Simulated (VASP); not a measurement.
# GaN (v_hb.b) in VASP: single point with PBEsol+D3(BJ)

Aim: the single point of GaN (v_hb.b) with PBEsol+D3(BJ).

Everything below comes from runs of VASP 6.6.1. Logs are shortened: lines on timing, memory, paths and dates and some standing lists are left out, and cuts for length are marked.

## (1) The cell of the first run

The cell holds a slab with vacuum, 2 atoms: a = 3.179 Å, b = 3.179 Å, c = 21.340 Å, α = 90.00°, β = 90.00°, γ = 120.00°.

## (2) Single point, PBEsol+D3(BJ)

Input file INCAR:

```
SYSTEM = GaN
  PREC = Accurate
  ENCUT = 520
  EDIFF = 1E-6
  ISMEAR = 0
  SIGMA = 0.04
  LREAL = .FALSE.
  LASPH = .TRUE.
  NELM = 120
  ALGO = Normal
  ISIF = 2
  LWAVE = .FALSE.
  LCHARG = .FALSE.
  LDIPOL = .TRUE.
  IDIPOL = 3
  DIPOL = 0.5 0.5 0.640
  GGA = PS
  IVDW = 12
  NBANDS = 16
  GGA_COMPAT = .FALSE.
  NELMDL = -8
```

Input file KPOINTS:

```
Automatic mesh
0
G
  12 12 1
  0 0 0
```

Input file POSCAR:

```
GaN
1.0
    3.1786996206      0.0000000000      0.0000000000
   -1.5893498103      2.7528346225      0.0000000000
    0.0000000000      0.0000000000     21.3400000000
Ga N
1 1
Direct
    0.3333333333      0.6666666667      0.6398443390
    0.0000000000      0.0000000000      0.6411242143
```

Potentials or basis: VASP PAW PBE potentials, release 64 (Ga_d, N).

The run is started by

```sh
$ cat potpaw_PBE.64/Ga_d/POTCAR potpaw_PBE.64/N/POTCAR > POTCAR
$ mpirun -np 1 vasp_std > vasp.out
```

OUTCAR:

```text
SYSTEM = GaN
   PREC = Accurate
   ENCUT = 520
   EDIFF = 1E-6
   ISMEAR = 0
   LREAL = .FALSE.
   LASPH = .TRUE.
   NELM = 120
   ISIF = 2
   GGA = PS
   IVDW = 12
   NELMDL = -8
 IVDW          = 12

 ion  position               nearest neighbor table
   1  0.333  0.667  0.640-   2 1.84   2 1.84   2 1.84
   2  0.000  0.000  0.641-   1 1.84   1 1.84   1 1.84

  LATTYP: Found a hexagonal cell.
 ALAT       =     3.1786996206
 C/A-ratio  =     6.7134371117

  Lattice vectors:

 A1 = (   3.1786996206,   0.0000000000,   0.0000000000)
 A2 = (  -1.5893498103,   2.7528346225,   0.0000000000)
 A3 = (   0.0000000000,   0.0000000000,  21.3400000000)

Analysis of symmetry for initial positions (statically):
=====================================================================
 Subroutine PRICEL returns:
 Original cell was already a primitive cell.

 Routine SETGRP: Setting up the symmetry group for a
 hexagonal supercell.

 Subroutine GETGRP returns: Found  6 space group operations
 (whereof  6 operations were pure point group operations)
 out of a pool of 24 trial point group operations.

The static configuration has the point symmetry C_3v.

Analysis of symmetry for dynamics (positions and initial velocities):
=====================================================================
 Subroutine PRICEL returns:
 Original cell was already a primitive cell.

 Routine SETGRP: Setting up the symmetry group for a
 hexagonal supercell.

 Subroutine GETGRP returns: Found  6 space group operations
 (whereof  6 operations were pure point group operations)
 out of a pool of 24 trial point group operations.

The dynamic configuration has the point symmetry C_3v.

 Subroutine INISYM returns: Found  6 space group operations
 (whereof  6 operations are pure point group operations),
 and found     1 'primitive' translations

----------------------------------------------------------------------------------------

                                     Primitive cell

  volume of cell :     186.7343

  direct lattice vectors                    reciprocal lattice vectors
     3.178699621  0.000000000  0.000000000     0.314594054  0.181630962  0.000000000
    -1.589349810  2.752834622  0.000000000     0.000000000  0.363261923  0.000000000
     0.000000000  0.000000000 21.340000000     0.000000000  0.000000000  0.046860356

  length of vectors
     3.178699621  3.178699621 21.340000000     0.363261923  0.363261923  0.046860356

  position of ions in fractional coordinates (direct lattice)
     0.333333333  0.666666667  0.639844339
     0.000000000  0.000000000  0.641124214

  ion indices of the primitive-cell ions
   primitive index   ion index
                 1           1
                 2           2

----------------------------------------------------------------------------------------

 KPOINTS: Automatic mesh

Automatic generation of k-mesh.
 Grid dimensions read from file:
 generate k-points for:   12   12    1

 Generating k-lattice:

  Cartesian coordinates                     Fractional coordinates (reciprocal lattice)
     0.026216171  0.015135913  0.000000000     0.083333333  0.000000000  0.000000000
     0.000000000  0.030271827  0.000000000     0.000000000  0.083333333  0.000000000
     0.000000000  0.000000000  0.046860356     0.000000000  0.000000000  1.000000000

  Length of vectors
     0.030271827  0.030271827  0.046860356

  Shift w.r.t. Gamma in fractional coordinates (k-lattice)
     0.000000000  0.000000000  0.000000000

 Subroutine IBZKPT returns following result:
 ===========================================

 Found     19 irreducible k-points:

 Following reciprocal coordinates:
            Coordinates               Weight
  0.000000  0.000000  0.000000      1.000000
  0.083333 -0.000000  0.000000      6.000000
  0.166667 -0.000000  0.000000      6.000000
  0.250000 -0.000000  0.000000      6.000000
  0.333333 -0.000000  0.000000      6.000000
  0.416667 -0.000000  0.000000      6.000000
[... 11 lines left out ...]
  0.333333  0.250000  0.000000     12.000000
  0.333333  0.333333  0.000000      2.000000
   k-points           NKPTS =     19   k-points in BZ     NKDIM =     19   number of bands    NBANDS=     16
   number of dos      NEDOS =    301   number of ions     NIONS =      2
   total plane-waves  NPLWV =  92160
   dimension x,y,z NGX =    24 NGY =   24 NGZ =  160
   dimension x,y,z NGXF=    48 NGYF=   48 NGZF=  320
   ions per type =               1   1
   NGX,Y,Z   is equivalent  to a cutoff of  12.55, 12.55, 12.46 a.u.
   NGXF,Y,Z  is equivalent  to a cutoff of  25.10, 25.10, 24.93 a.u.
 SYSTEM =  GaN
   PREC   = accura    normal or accurate (medium, high low for compatibility)
   ISTART =      0    job   : 0-new  1-cont  2-samecut
   ICHARG =      2    charge: 1-file 2-atom 10-const
   ISPIN  =      1    spin polarized calculation?
   LNONCOLLINEAR =      F non collinear calculations
   LSORBIT =      F    spin-orbit coupling
   LASPH  =      T    aspherical Exc in radial PAW
   ENCUT  =  520.0 eV  38.22 Ry    6.18 a.u.   5.91  5.91 39.68*2*pi/ulx,y,z
   NELM   =    120;   NELMIN=  2; NELMDL= -8     # of ELM steps
   EDIFF  = 0.1E-05   stopping-criterion for ELM
   LREAL  =      F    real-space projection
   EDIFFG = 0.1E-04   stopping-criterion for IOM
   NSW    =      0    number of steps for IOM
   IBRION =     -1    ionic relax: 0-MD 1-quasi-New 2-CG
   NFREE  =      0    steps in history (QN), initial steepest desc. (CG)
   ISIF   =      2    stress and relaxation
   ISYM   =      2    0-nonsym 1-usesym 2-fastsym
   POTIM  = 0.5000    time-step for ionic-motion
   TEBEG  =    0.0;   TEEND  =   0.0 temperature during run
   PSTRESS=    0.0 pullay stress
   NELECT =      18.0000    total number of electrons
   NUPDOWN=      -1.0000    fix difference up-down
   EMIN   =  10.00;   EMAX   =-10.00  energy-range for DOS
   EFERMI =   0.00;   METHOD = LEGACY
   ISMEAR =     0;   SIGMA  =   0.04  broadening in eV -4-tet -1-fermi 0-gaus
   EFERMI_NEDOS =   21; number of points for ismear=-14 and -15
   IALGO  =     38    algorithm
   IMIX   =      4    mixing-type and parameters
     AMIX     =   0.40;   BMIX     =  1.00
     AMIX_MAG =   1.60;   BMIX_MAG =  1.00
  volume/ion in A,a.u.               =      93.37       630.07
  Fermi-wavevector in a.u.,A,eV,Ry     =   0.750627  1.418480  7.666084  0.563441
  Thomas-Fermi vector in A             =   1.847422
   LORBIT       =      0    0 simple, 1 ext, 2 COOP (PROOUT), +10 PAW based schemes
   GGA     = PS    functional components
   LHFCALC =     F    Hartree Fock is set to
   AEXX    =    0.0000 exact exchange contribution
   IVDW    =    12    specifies the selected vdW correction
   LEPSILON=     F    determine dielectric tensor
   LRPA    =     F    only Hartree local field effects (RPA)
 non-spin polarized calculation
 Gauss-broadening in eV      SIGMA  =   0.04
  energy-cutoff  :      520.00
  volume of cell :      186.73
 maximum number of plane-waves:      5063
 NGX is ok and might be reduce to    24
   NGX = 11   NGY = 11   NGZ = 79

 dipolmoment           0.000000      0.000000     -0.000001 electrons x Angstroem

 number of electron      18.0000002 magnetization

 dipolmoment           0.000000      0.000000      0.007911 electrons x Angstroem

 Free energy of the ion-electron system (eV)
  ---------------------------------------------------
  ext. energy  EPLUGINS =         0.00000000
  ---------------------------------------------------
  free energy    TOTEN  =       -12.25390234 eV

  energy without entropy =      -12.25390234  energy(sigma->0) =      -12.25390234

 E-fermi :  -3.9481     XC(G=0):  -2.0874

 val. band max:       -4.1409984230   @ k =   0.3333   0.3333   0.0000
 cond. band min:      -1.7846537916   @ k =   0.0000   0.0000   0.0000
 fundamental gap:      2.3563446314
 Fermi energy:        -3.9480608123

 k-point     1 :       0.0000    0.0000    0.0000
  band No.  band energies     occupation
      1     -19.5136      2.00000
      2     -17.4534      2.00000
      3     -17.4534      2.00000
      4     -17.1579      2.00000
      5     -17.1579      2.00000
      6     -16.4993      2.00000
[... 8 lines left out ...]
     15       3.0082      0.00000
     16       3.3559      0.00000

 k-point     2 :       0.0833   -0.0000    0.0000
  band No.  band energies     occupation
      1     -19.4561      2.00000
      2     -17.4560      2.00000
      3     -17.4320      2.00000
      4     -17.1675      2.00000
      5     -17.1592      2.00000
      6     -16.4640      2.00000
[... 8 lines left out ...]
     15       3.1661      0.00000
     16       3.4243      0.00000

 k-point     3 :       0.1667   -0.0000    0.0000
  band No.  band energies     occupation
      1     -19.3026      2.00000
      2     -17.4556      2.00000
      3     -17.3723      2.00000
      4     -17.1933      2.00000
      5     -17.1629      2.00000
      6     -16.3521      2.00000
[... 8 lines left out ...]
     15       3.5967      0.00000
     16       3.6318      0.00000

 k-point     4 :       0.2500   -0.0000    0.0000
  band No.  band energies     occupation
      1     -19.1078      2.00000
      2     -17.4363      2.00000
      3     -17.2886      2.00000
      4     -17.2277      2.00000
      5     -17.1679      2.00000
      6     -16.1452      2.00000
[... 8 lines left out ...]
     15       3.9820      0.00000
     16       4.1446      0.00000
[... 229 lines left out ...]
 k-point    17 :       0.2500    0.2500    0.0000
  band No.  band energies     occupation
      1     -18.7809      2.00000
      2     -17.4065      2.00000
      3     -17.2728      2.00000
      4     -17.2001      2.00000
      5     -17.1309      2.00000
      6     -15.2952      2.00000
[... 8 lines left out ...]
     15       5.5770      0.00000
     16       5.7017      0.00000

 k-point    18 :       0.3333    0.2500    0.0000
  band No.  band energies     occupation
      1     -18.7314      2.00000
      2     -17.3931      2.00000
      3     -17.2770      2.00000
      4     -17.2094      2.00000
      5     -17.1186      2.00000
      6     -15.0251      2.00000
[... 8 lines left out ...]
     15       6.4870      0.00000
     16       6.5816      0.00000

 k-point    19 :       0.3333    0.3333    0.0000
  band No.  band energies     occupation
      1     -18.7103      2.00000
      2     -17.3947      2.00000
      3     -17.2741      2.00000
      4     -17.2171      2.00000
      5     -17.1185      2.00000
      6     -14.9126      2.00000
[... 8 lines left out ...]
     15       7.2896      0.00000
     16       7.6139      0.00000

------------------------ aborting loop because EDIFF is reached ----------------------------------------

 vacuum level on the upper side and lower side of the slab       (xc-potential included)        -0.041        -0.200

 Edisp (eV)   -0.13114

 E8    (eV) :    -0.0856

  FORCE on cell =-STRESS in cart. coord.  units (eV):
  Direction    XX          YY          ZZ          XY          YZ          ZX
  --------------------------------------------------------------------------------------
  -------------------------------------------------------------------------------------
  Total      -0.11738    -0.11738    -0.01648     0.00000     0.00000     0.00000
  in kB      -1.00713    -1.00713    -0.14142     0.00000     0.00000     0.00000
  external pressure =       -0.72 kB  Pullay stress =        0.00 kB

 VOLUME and BASIS-vectors are now :
 -----------------------------------------------------------------------------
  energy-cutoff  :      520.00
  volume of cell :      186.73
      direct lattice vectors                 reciprocal lattice vectors
     3.178699621  0.000000000  0.000000000     0.314594054  0.181630962  0.000000000
    -1.589349810  2.752834622  0.000000000     0.000000000  0.363261923  0.000000000
     0.000000000  0.000000000 21.340000000     0.000000000  0.000000000  0.046860356

 POSITION                                       TOTAL-FORCE (eV/Angst)
 -----------------------------------------------------------------------------------
     -0.00000      1.83522     13.65428        -0.000000      0.000000      0.103333
      0.00000      0.00000     13.68159         0.000000     -0.000000     -0.103333
 -----------------------------------------------------------------------------------
    total drift:                               -0.000005      0.000004     -0.000421

  FREE ENERGIE OF THE ION-ELECTRON SYSTEM (eV)
  ---------------------------------------------------
  free  energy   TOTEN  =       -12.3850405726 eV

  energy  without entropy=      -12.3850405726  energy(sigma->0) =      -12.38504057

 vacuum level on the upper side and lower side of the slab         1.200         1.036
```

Wall time 52 s (1 thread of Intel Xeon 6975P-C (Granite Rapids), shared host); peak memory 0.3 GiB.

What came out:

* Free energy: -12.3850 eV
* Largest force: 0.103 eV/Å
* Band gap on the k mesh: 2.36 eV, indirect (least direct gap 2.60 eV)
* Dispersion energy per atom: -0.066 eV

Forces on the atoms (eV/Å):
```
Ga   0.000  0.000  0.103
N    0.000  0.000 -0.103
```

Levels at points of the mesh, in eV from the valence-band top:
| k point | band 7 | band 8 | band 9 | band 10 | band 11 | band 12 |
| --- | --- | --- | --- | --- | --- | --- |
| (0.00, 0.00, 0.00) | -2.70 | -0.24 | -0.24 | 2.36 | 4.93 | 5.25 |
| (0.50, 0.00, 0.00) | -6.21 | -2.12 | -0.36 | 4.78 | 5.40 | 8.42 |

Caveat: the PAW data sets were made with another functional, which shifts forces and pressure a little.
